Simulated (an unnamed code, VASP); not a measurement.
**Two plane-wave programs on Al3Ga2As5**

```
CELL_PARAMETERS angstrom
-4.08014 -0.00028 -0.00004
-0.00028 0.00014 5.70394
2.04206 10.13934 -2.85170
ATOMIC_POSITIONS crystal
Al 0.99993 0.99964 0.00001
Al 0.79987 0.79930 0.59982
Al 0.20013 0.19945 0.40021
Ga 0.60008 0.59954 0.19999
Ga 0.39998 0.39958 0.79998
As 0.10014 0.34875 0.20014
As 0.49993 0.75207 0.00000
As 0.89993 0.14867 0.79988
As 0.29973 0.55129 0.59951
As 0.70028 0.95171 0.40047
```

Change from the starting cell: cell x1, atoms moved at random (sigma 0.05 Å) and cell strained at random (1.5 %), then relaxed without symmetry.

Alike in both runs: functional PBE; k mesh 4 × 4 × 4; occupations gaussian, width 0.1 eV; no spin polarisation.

The unnamed code relaxed the structure, and its values are those at the end. VASP's run is a single point on that final structure, the one shown.

|  | VASP | unnamed code |
| --- | --- | --- |
| version | VASP 6.6.1 | unnamed code |
| potentials or method | VASP PAW PBE potentials, release 64 (Al, Ga_d, As) | scalar-relativistic, plane waves, PAW |
| plane-wave cutoff (eV) | 500 | 420 |
| valence electrons in the cell | 60 | 110 |

|  | VASP | unnamed code | unnamed code less VASP |
| --- | --- | --- | --- |
| gap on the k mesh at the Fermi level (eV) | 1.07 | 1.06 | -0.003 |
| least direct gap on the mesh (eV) | 1.07 | 1.06 | -0.003 |
| pressure (GPa) | 0.2 | 0.0 | -0.15 |

VASP's potentials hold 60 valence electrons a cell and the unnamed code's 110, so a difference there can come from the potentials and not from the codes.

Run times:

- unnamed code: 133 s of wall time on 4 threads of an Arm Neoverse N1, started by `dft run input.yaml --threads 4 --pin off --max-ram 8192MiB --backend cpu --events-out ev --progress --plain --runs-dir out`.

Each run was timed once on a host shared with other jobs, which can slow it. The unnamed code's time covers its whole relaxation, of 5 steps. The unnamed code was a development build.
